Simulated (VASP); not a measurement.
# BaZrO3 (Pm-3m) in VASP: further runs

Aim: see how the results for BaZrO3 move with the level of theory and the settings. Levels: PBE, PBEsol, LDA, BLYP+D3(BJ). Tasks: single point.

All numbers are computed with VASP 6.6.1; they aren't measurements. Logs are shortened: lines on timing, memory, paths and dates and some standing lists are left out, and cuts for length are marked.

### 1 The cell of the first run

Symmetry: Pm-3m, No. 221, cubic system. Conventional cell: a = 4.227 Å, b = 4.227 Å, c = 4.227 Å, α = 90.00°, β = 90.00°, γ = 90.00°. Ba (site symmetry m-3m) has 12 O at 2.99 Å and 8 Zr at 3.66 Å within 3.9 Å. Zr (site symmetry m-3m) has 6 O at 2.11 Å within 2.8 Å. Within 2.8 Å of O (site symmetry 4/mmm) lie 2 Zr at 2.11 Å.

### 2 Single point, PBE

The input, INCAR:

```
  PREC = Accurate
  ENCUT = 910
  EDIFF = 1E-6
  ISMEAR = -1
  SIGMA = 0.05
  LREAL = F
  LASPH = T
  NELM = 120
  ALGO = Normal
  ISIF = 2
  LWAVE = F
  LCHARG = F
  GGA = PE
  NBANDS = 28
  GGA_COMPAT = F
```

The input, KPOINTS:

```
Automatic mesh
0
Gamma
  6 6 6
```

The input, POSCAR:

```
BaZrO3
1.0
    4.2271626273      0.0000000000      0.0000000000
    0.0000000000      4.2271626273      0.0000000000
    0.0000000000      0.0000000000      4.2271626273
Ba Zr O
1 1 3
Direct
    0.0000000000      0.0000000000      0.0000000000
    0.5000000000      0.5000000000      0.5000000000
    0.5000000000      0.5000000000      0.0000000000
    0.5000000000      0.0000000000      0.5000000000
    0.0000000000      0.5000000000      0.5000000000
```

Potentials or basis: VASP PAW PBE potentials, release 64 (Ba_sv, Zr_sv, O_h).

On the command line:

```console
cat potpaw_PBE.64/Ba_sv/POTCAR potpaw_PBE.64/Zr_sv/POTCAR potpaw_PBE.64/O_h/POTCAR > POTCAR
mpirun -np 1 vasp_std > vasp.out
```

OUTCAR:

```text
PREC = Accurate
   ENCUT = 910
   EDIFF = 1E-6
   ISMEAR = -1
   LREAL = F
   LASPH = T
   NELM = 120
   ISIF = 2
   GGA = PE

 ion  position               nearest neighbor table
   1  0.000  0.000  0.000-   3 2.99   4 2.99   5 2.99   4 2.99   5 2.99   3 2.99   5 2.99   5 2.99
                             3 2.99   4 2.99   4 2.99   3 2.99   2 3.66   2 3.66   2 3.66   2 3.66
   2  0.500  0.500  0.500-   3 2.11   4 2.11   5 2.11   3 2.11   4 2.11   5 2.11   1 3.66   1 3.66
                             1 3.66   1 3.66   1 3.66   1 3.66   1 3.66   1 3.66
   3  0.500  0.500  0.000-   2 2.11   2 2.11   1 2.99   1 2.99   1 2.99   1 2.99
   4  0.500  0.000  0.500-   2 2.11   2 2.11   1 2.99   1 2.99   1 2.99   1 2.99
   5  0.000  0.500  0.500-   2 2.11   2 2.11   1 2.99   1 2.99   1 2.99   1 2.99

  LATTYP: Found a simple cubic cell.
 ALAT       =     4.2271626273

  Lattice vectors:

 A1 = (   4.2271626273,   0.0000000000,   0.0000000000)
 A2 = (   0.0000000000,   4.2271626273,   0.0000000000)
 A3 = (   0.0000000000,   0.0000000000,   4.2271626273)

Analysis of symmetry for initial positions (statically):
=====================================================================
 Subroutine PRICEL returns:
 Original cell was already a primitive cell.

 Routine SETGRP: Setting up the symmetry group for a
 simple cubic supercell.

 Subroutine GETGRP returns: Found 48 space group operations
 (whereof 48 operations were pure point group operations)
 out of a pool of 48 trial point group operations.

The static configuration has the point symmetry O_h .

Analysis of symmetry for dynamics (positions and initial velocities):
=====================================================================
 Subroutine PRICEL returns:
 Original cell was already a primitive cell.

 Routine SETGRP: Setting up the symmetry group for a
 simple cubic supercell.

 Subroutine GETGRP returns: Found 48 space group operations
 (whereof 48 operations were pure point group operations)
 out of a pool of 48 trial point group operations.

The dynamic configuration has the point symmetry O_h .

 Subroutine INISYM returns: Found 48 space group operations
 (whereof 48 operations are pure point group operations),
 and found     1 'primitive' translations

----------------------------------------------------------------------------------------

                                     Primitive cell

  volume of cell :      75.5348

  direct lattice vectors                    reciprocal lattice vectors
     4.227162627  0.000000000  0.000000000     0.236565301  0.000000000  0.000000000
     0.000000000  4.227162627  0.000000000     0.000000000  0.236565301  0.000000000
     0.000000000  0.000000000  4.227162627     0.000000000  0.000000000  0.236565301

  length of vectors
     4.227162627  4.227162627  4.227162627     0.236565301  0.236565301  0.236565301

  position of ions in fractional coordinates (direct lattice)
     0.000000000  0.000000000  0.000000000
     0.500000000  0.500000000  0.500000000
     0.500000000  0.500000000  0.000000000
     0.500000000  0.000000000  0.500000000
     0.000000000  0.500000000  0.500000000

  ion indices of the primitive-cell ions
   primitive index   ion index
                 1           1
                 2           2
                 3           3
                 4           4
                 5           5

----------------------------------------------------------------------------------------

 KPOINTS: Automatic mesh

Automatic generation of k-mesh.
 Grid dimensions read from file:
 generate k-points for:    6    6    6

 Generating k-lattice:

  Cartesian coordinates                     Fractional coordinates (reciprocal lattice)
     0.039427550  0.000000000  0.000000000     0.166666667  0.000000000  0.000000000
     0.000000000  0.039427550  0.000000000     0.000000000  0.166666667  0.000000000
     0.000000000  0.000000000  0.039427550     0.000000000  0.000000000  0.166666667

  Length of vectors
     0.039427550  0.039427550  0.039427550

  Shift w.r.t. Gamma in fractional coordinates (k-lattice)
     0.000000000  0.000000000  0.000000000

 Subroutine IBZKPT returns following result:
 ===========================================

 Found     20 irreducible k-points:

 Following reciprocal coordinates:
            Coordinates               Weight
  0.000000  0.000000  0.000000      1.000000
  0.166667  0.000000  0.000000      6.000000
  0.333333  0.000000  0.000000      6.000000
  0.500000  0.000000  0.000000      3.000000
  0.166667  0.166667  0.000000     12.000000
  0.333333  0.166667  0.000000     24.000000
[... 12 lines left out ...]
  0.500000  0.500000  0.333333      6.000000
  0.500000  0.500000  0.500000      1.000000
   k-points           NKPTS =     20   k-points in BZ     NKDIM =     20   number of bands    NBANDS=     28
   number of dos      NEDOS =    301   number of ions     NIONS =      5
   total plane-waves  NPLWV =  74088
   dimension x,y,z NGX =    42 NGY =   42 NGZ =   42
   dimension x,y,z NGXF=    84 NGYF=   84 NGZF=   84
   ions per type =               1   1   3
   NGX,Y,Z   is equivalent  to a cutoff of  16.52, 16.52, 16.52 a.u.
   NGXF,Y,Z  is equivalent  to a cutoff of  33.04, 33.04, 33.04 a.u.
 SYSTEM =  unknown system
   PREC   = accura    normal or accurate (medium, high low for compatibility)
   ISTART =      0    job   : 0-new  1-cont  2-samecut
   ICHARG =      2    charge: 1-file 2-atom 10-const
   ISPIN  =      1    spin polarized calculation?
   LNONCOLLINEAR =      F non collinear calculations
   LSORBIT =      F    spin-orbit coupling
   LASPH  =      T    aspherical Exc in radial PAW
   ENCUT  =  910.0 eV  66.88 Ry    8.18 a.u.  10.40 10.40 10.40*2*pi/ulx,y,z
   NELM   =    120;   NELMIN=  2; NELMDL= -5     # of ELM steps
   EDIFF  = 0.1E-05   stopping-criterion for ELM
   LREAL  =      F    real-space projection
[... 7 lines left out ...]
   TEBEG  =    0.0;   TEEND  =   0.0 temperature during run
   PSTRESS=    0.0 pullay stress
   NELECT =      40.0000    total number of electrons
   NUPDOWN=      -1.0000    fix difference up-down
   EMIN   =  10.00;   EMAX   =-10.00  energy-range for DOS
   EFERMI =   0.00;   METHOD = LEGACY
   ISMEAR =    -1;   SIGMA  =   0.05  broadening in eV -4-tet -1-fermi 0-gaus
   EFERMI_NEDOS =   21; number of points for ismear=-14 and -15
   IALGO  =     38    algorithm
   IMIX   =      4    mixing-type and parameters
     AMIX     =   0.40;   BMIX     =  1.00
     AMIX_MAG =   1.60;   BMIX_MAG =  1.00
  volume/ion in A,a.u.               =      15.11       101.95
  Fermi-wavevector in a.u.,A,eV,Ry     =   1.324481  2.502907 23.868034  1.754251
  Thomas-Fermi vector in A             =   2.454013
   LORBIT       =      0    0 simple, 1 ext, 2 COOP (PROOUT), +10 PAW based schemes
   GGA     = PE    functional components
   LHFCALC =     F    Hartree Fock is set to
   AEXX    =    0.0000 exact exchange contribution
   IVDW    =     0    specifies the selected vdW correction
   LEPSILON=     F    determine dielectric tensor
   LRPA    =     F    only Hartree local field effects (RPA)
 non-spin polarized calculation
  energy-cutoff  :      910.00
  volume of cell :       75.53
 maximum number of plane-waves:      4752
 NGX is ok and might be reduce to    42
   NGX = 21   NGY = 21   NGZ = 21

 number of electron      40.0000008 magnetization

 Free energy of the ion-electron system (eV)
  ---------------------------------------------------
  ext. energy  EPLUGINS =         0.00000000
  ---------------------------------------------------
  free energy    TOTEN  =       -41.74527801 eV

  energy without entropy =      -41.74527801  energy(sigma->0) =      -41.74527801

 E-fermi :   5.0925     XC(G=0): -10.6458

 val. band max:        3.9107011424   @ k =   0.5000   0.5000   0.5000
 cond. band min:       7.0482173212   @ k =   0.0000   0.0000   0.0000
 fundamental gap:      3.1375161788
 Fermi energy:         5.0924901971

 k-point     1 :       0.0000    0.0000    0.0000
  band No.  band energies     occupation
      1     -43.2645      2.00000
      2     -21.4800      2.00000
      3     -21.3919      2.00000
      4     -21.3919      2.00000
      5     -21.3919      2.00000
      6     -12.4131      2.00000
[... 20 lines left out ...]
     27      11.0949      0.00000
     28      11.0949      0.00000

 k-point     2 :       0.1667    0.0000    0.0000
  band No.  band energies     occupation
      1     -43.2638      2.00000
      2     -21.5633      2.00000
      3     -21.3904      2.00000
      4     -21.3904      2.00000
      5     -21.3514      2.00000
      6     -12.4128      2.00000
[... 20 lines left out ...]
     27      11.0954      0.00000
     28      11.9529      0.00000

 k-point     3 :       0.3333    0.0000    0.0000
  band No.  band energies     occupation
      1     -43.2623      2.00000
      2     -21.6864      2.00000
      3     -21.3873      2.00000
      4     -21.3873      2.00000
      5     -21.3098      2.00000
      6     -12.5016      2.00000
[... 20 lines left out ...]
     27      11.4001      0.00000
     28      11.4971      0.00000

 k-point     4 :       0.5000    0.0000    0.0000
  band No.  band energies     occupation
      1     -43.2616      2.00000
      2     -21.7417      2.00000
      3     -21.3858      2.00000
      4     -21.3858      2.00000
      5     -21.2935      2.00000
      6     -12.5543      2.00000
[... 454 lines left out ...]
     27      12.0203      0.00000
     28      12.6907      0.00000

 k-point    19 :       0.5000    0.5000    0.3333
  band No.  band energies     occupation
      1     -43.2567      2.00000
      2     -21.5996      2.00000
      3     -21.5996      2.00000
      4     -21.5452      2.00000
      5     -21.3740      2.00000
      6     -11.5308      2.00000
[... 20 lines left out ...]
     27      12.2749      0.00000
     28      13.0062      0.00000

 k-point    20 :       0.5000    0.5000    0.5000
  band No.  band energies     occupation
      1     -43.2560      2.00000
      2     -21.5975      2.00000
      3     -21.5975      2.00000
      4     -21.5975      2.00000
      5     -21.3659      2.00000
      6     -11.2724      2.00000
[... 20 lines left out ...]
     27      12.8904      0.00000
     28      12.8904      0.00000

------------------------ aborting loop because EDIFF is reached ----------------------------------------

  FORCE on cell =-STRESS in cart. coord.  units (eV):
  Direction    XX          YY          ZZ          XY          YZ          ZX
  --------------------------------------------------------------------------------------
  -------------------------------------------------------------------------------------
  Total        0.3408765      0.3408765      0.3408765      0.0000000      0.0000000     -0.0000000
  in kB        7.2303749      7.2303749      7.2303749      0.0000000      0.0000000     -0.0000000
  external PRESSURE =       7.2303749 kB  Pullay stress =       0.0000000 kB

 VOLUME and BASIS-vectors are now :
 -----------------------------------------------------------------------------
  energy-cutoff  :      910.00
  volume of cell :       75.53
      direct lattice vectors                 reciprocal lattice vectors
     4.227162627  0.000000000  0.000000000     0.236565301  0.000000000  0.000000000
     0.000000000  4.227162627  0.000000000     0.000000000  0.236565301  0.000000000
     0.000000000  0.000000000  4.227162627     0.000000000  0.000000000  0.236565301

 POSITION                                       TOTAL-FORCE (eV/Angst)
 -----------------------------------------------------------------------------------
      0.00000      0.00000      0.00000         0.000000      0.000000      0.000000
      2.11358      2.11358      2.11358         0.000000      0.000000      0.000000
      2.11358      2.11358      0.00000         0.000000      0.000000      0.000000
      2.11358      0.00000      2.11358         0.000000      0.000000      0.000000
      0.00000      2.11358      2.11358         0.000000      0.000000      0.000000
 -----------------------------------------------------------------------------------
    total drift:                                0.000000     -0.000000     -0.000000

  FREE ENERGIE OF THE ION-ELECTRON SYSTEM (eV)
  ---------------------------------------------------
  free  energy   TOTEN  =       -41.7452780068 eV

  energy  without entropy=      -41.7452780068  energy(sigma->0) =      -41.74527801
```

Run time: 2.3 min. Hardware: 1 thread of AMD EPYC 7R43 (Zen 3), shared host; peak memory 0.27 GiB.

What came out:

```
Free energy            : -41.7453 eV
Pressure               : 0.7 GPa
Band gap on the k mesh : 3.14 eV (least direct gap 3.39 eV)
```

Levels at points of the mesh, in eV from the valence-band top:
```tsv
k point	band 18	band 19	band 20	band 21	band 22	band 23
(0.00, 0.00, 0.00)	-0.25	-0.25	-0.25	3.14	3.14	3.14
(0.50, 0.00, 0.00)	-1.61	-0.48	-0.48	3.56	5.55	5.55
(0.50, 0.50, 0.00)	-0.93	-0.84	-0.07	5.52	5.52	6.31
(0.50, 0.50, 0.50)	0.00	0.00	0.00	5.88	5.88	5.88
```

Caveat: spin-orbit coupling is left out, which moves the levels of the heavy elements.

[end of part 1 of 2]
